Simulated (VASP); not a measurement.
**ZrC (zincblende type): single point with LDA**

The system is ZrC (zincblende type).

```
CELL_PARAMETERS angstrom
0.00000 2.07753 2.07753
2.07753 0.00000 2.07753
2.07753 2.07753 0.00000
ATOMIC_POSITIONS crystal
Zr 0.00000 0.00000 0.00000
C 0.25000 0.25000 0.25000
```

```json
{
  "Program": "VASP 6.6.1",
  "Task": "single point",
  "Functional": "LDA",
  "Potentials or basis": "VASP PAW LDA potentials, release 64 (Zr_sv, C)",
  "Cutoff": "600 eV",
  "k mesh": "15 × 15 × 15",
  "Occupations": "fermi-dirac, width 0.08 eV",
  "Spin": "no spin polarisation"
}
```

| Item | Value |
| --- | --- |
| Pressure | 241.5 GPa |
| Band gap on the k mesh | zero (bands 8 and 9 overlap by 0.28 eV) |

Levels at points of the mesh, in eV from the Fermi level:
```
           k point  band 4  band 5  band 6  band 7  band 8  band 9  band 10  band 11  band 12  band 13
(0.00, 0.00, 0.00)  -24.84  -11.47   -5.80   -5.80   -5.80    3.56     3.56     4.56    10.80    10.80
```

Run time: 25 s on 1 thread of Intel(R) Xeon(R) Processor (Emerald Rapids), on a shared host, peak memory 0.16 GiB.

Caveat: the cell stands under pressure.
